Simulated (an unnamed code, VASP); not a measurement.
## BiO in VASP and in the unnamed code

File INCAR:

```
  PREC = Accurate
  ENCUT = 600
  EDIFF = 1E-7
  ISMEAR = 0
  SIGMA = 0.2
  LREAL = False
  LASPH = True
  NELM = 120
  ALGO = Normal
  ISIF = 3
  LWAVE = False
  LCHARG = False
  GGA = PE
  IBRION = 2
  NSW = 36
  EDIFFG = -0.08
  GGA_COMPAT = False
  NELMIN = 4
```

KPOINTS

```
Automatic mesh
0
Gamma
  6 6 6
```

The input POSCAR:

```
BiO
1.0
    1.8750000000      1.0825317500      3.1333333300
   -1.8750000000      1.0825317500      3.1333333300
    0.0000000000     -2.1650635100      3.1333333300
Bi O
1 1
Direct
    0.0000000000      0.0000000000      0.0000000000
    0.5400000000      0.5400000000      0.5400000000
```

Input for the unnamed code:

```yaml
crystal:
  lattice:
    - [1.875, 1.08253175, 3.13333333]
    - [-1.875, 1.08253175, 3.13333333]
    - [0.0, -2.16506351, 3.13333333]
  atoms:
    - { symbol: Bi, position: [0.0, 0.0, 0.0] }
    - { symbol: O, position: [0.54, 0.54, 0.54] }
basis:
  ecutwfc: 420
kpoints:
  mp_grid: { grid: [6, 6, 6] }
hamiltonian:
  xc: pbe
scf:
  occupations: { method: gaussian, width: 0.2 }
  lower_state_search: "off"
output:
  forces: true
  stress: true
  eigenvalues: true
relax:
  adjacent_minimum: "off"
  f_tol: 0.08
  max_steps: 16
  cell: { stress_tol: 0.8 }
```

Alike in both runs: task relaxation of cell and atoms; functional PBE; k mesh 6 × 6 × 6; occupations gaussian, width 0.2 eV; no spin polarisation.

```csv
,VASP,unnamed code
version,VASP 6.6.1,unnamed code
potentials or method,"VASP PAW PBE potentials, release 64 (Bi_d, O), cutoff 600 eV","scalar-relativistic, plane waves, PAW"
valence electrons in the cell,21,21
```

|  | VASP | unnamed code | unnamed code less VASP |
| --- | --- | --- | --- |
| gap on the k mesh at the Fermi level, each at its own relaxed structure (eV) | none | none | - |
| relaxed volume (Å³/atom) | 18.32 | 18.56 | +0.232 |
| relaxed cell length with the largest relative difference (Å) | 3.604 | 3.639 | +0.0347 |

A gap of «none» marks a metal or a gap that the smearing closes.

Neither program's run includes spin-orbit coupling.

How long it took:

|  | VASP | unnamed code |
| --- | --- | --- |
| wall time | not given | 12 s |
| run on | 1 core | 1 thread |
| processor | Intel Xeon 6975P-C | Arm Neoverse V1 |
| launch command | `mpirun -np 1 vasp_std > vasp.out` | `dft run input.yaml --threads 1 --pin off --max-ram 2560MiB --backend cpu --events-out ev --progress --plain --runs-dir out` |

Each run was timed once on a shared host, so it is rough. The unnamed code's time covers its whole relaxation, of 5 steps. The unnamed code was a development build.
